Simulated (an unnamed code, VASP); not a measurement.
**Two plane-wave programs on Ta2SiOF2**

```xyz
6
Lattice="2.4407 -4.0632 0.0000 2.4407 4.0632 0.0000 0.0000 0.0000 3.9317" Properties=species:S:1:pos:R:3 pbc="T T T"
Ta    1.2203   -2.0316    1.9659
Ta    1.2203    2.0316    1.9659
Si    2.4407    0.0000    1.9659
O     0.0000    0.0000    0.0000
F     2.4407   -1.3342    0.0000
F     2.4407    1.3342    0.0000
```

Change from the starting cell: species swapped into the CeAlCu2Ni2 type (Cmmm, No. 65).

Alike in both runs: task single point; functional PBE; k mesh 4 × 4 × 4; occupations gaussian, width 0.1 eV; no spin polarisation.

```csv
,VASP,unnamed code
version,VASP 6.6.1,unnamed code
potentials or method,"VASP PAW PBE potentials, release 64 (Ta_pv, Si, O, F)","scalar-relativistic, plane waves, PAW"
plane-wave cutoff (eV),520,420
valence electrons in the cell,46,50
```

```csv
,VASP,unnamed code,unnamed code less VASP
gap on the k mesh at the Fermi level (eV),none,none,-
pressure (GPa),22.6,22.4,-0.18
"traceless stress, the component that is largest in VASP (GPa)",-19.77,-19.66,+0.103
rms of the force components (eV/Å),0.254,0.257,+0.0029
```

Atom by atom the forces differ by 0.003 eV/Å (rms over components). A gap of «none» marks a metal or a gap that the smearing closes. With one functional, cell and mesh, what is left measures potentials, basis and numerics. VASP's potentials hold 46 valence electrons a cell and the unnamed code's 50, so a difference there can come from the potentials and not from the codes.

The k mesh is coarse, so the values compare programs but aren't converged. Spin-orbit coupling is off throughout.

How long it took:

|  | VASP | unnamed code |
| --- | --- | --- |
| wall time | not given | 5.5 s |
| run on | 1 core | 1 thread |
| processor | Intel Xeon 6975P-C (Granite Rapids) | AMD EPYC (Zen 3) |
| launch command | `mpirun -np 1 vasp_std > vasp.out` | `dft run input.yaml --threads 1 --pin off --max-ram 2560MiB --backend cpu --events-out ev --progress --plain --runs-dir out` |

Each run was timed once on a shared host, so it is rough. A run may also have computed things that aren't shown. The unnamed code was a development build.
